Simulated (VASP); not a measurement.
Wanted: the native input for a VASP 6.6.1 run.

- Task: electric field gradients
- Functional: PBE
- Potentials or basis: VASP PAW PBE potentials, release 64 (As)
- Cutoff: 400 eV
- k mesh: 12 × 12 × 1
- Occupations: fermi-dirac, width 0.03 eV
- Spin: no spin polarisation
- Dipole correction: yes
- Further INCAR settings: ALGO = Normal; EDIFF = 1e-08; NBANDS = 8; NELMDL = -8

The structure of As lies in POSCAR:

```
As
1.0
    2.5758509724      0.0000000000      0.0000000000
    0.0000000000      2.5758509724      0.0000000000
    0.0000000000      0.0000000000     16.0000000000
As
1
Direct
    0.0000000000      0.0000000000      0.5000000000
```

One way to write it, as run:

INCAR

```
SYSTEM = As
  PREC = Accurate
  ENCUT = 400
  EDIFF = 1E-8
  ISMEAR = -1
  SIGMA = 0.03
  LREAL = .FALSE.
  LASPH = .TRUE.
  NELM = 120
  ALGO = Normal
  ISIF = 2
  LWAVE = .FALSE.
  LCHARG = .FALSE.
  LDIPOL = .TRUE.
  IDIPOL = 3
  DIPOL = 0.5 0.5 0.500
  GGA = PE
  LEFG = .TRUE.
  NBANDS = 8
  GGA_COMPAT = .FALSE.
  NELMDL = -8
```

KPOINTS

```
regular mesh
0
G
  12 12 1
  0 0 0
```

Potentials or basis: VASP PAW PBE potentials, release 64 (As).

Run with:

```console
$ cat potpaw_PBE.64/As/POTCAR > POTCAR
$ mpirun -np 1 vasp_std > vasp.out
```

It gave:

```json
{
  "Band gap on the k mesh": "zero (an odd number of electrons rules out a gap without spin polarisation)",
  "Largest electric field gradient by atom": "As -63.6 V/Å²"
}
```

Caveat: without QUAD_EFG the Cq values of the log hold for a quadrupole moment of 1 mb, not for the nuclei; an odd number of electrons without spin polarisation forces a metal; a magnetic or distorted state may lie lower.

Run time: 11 s on 1 thread of Intel Xeon 8481C, on a shared host, peak memory 0.18 GiB.
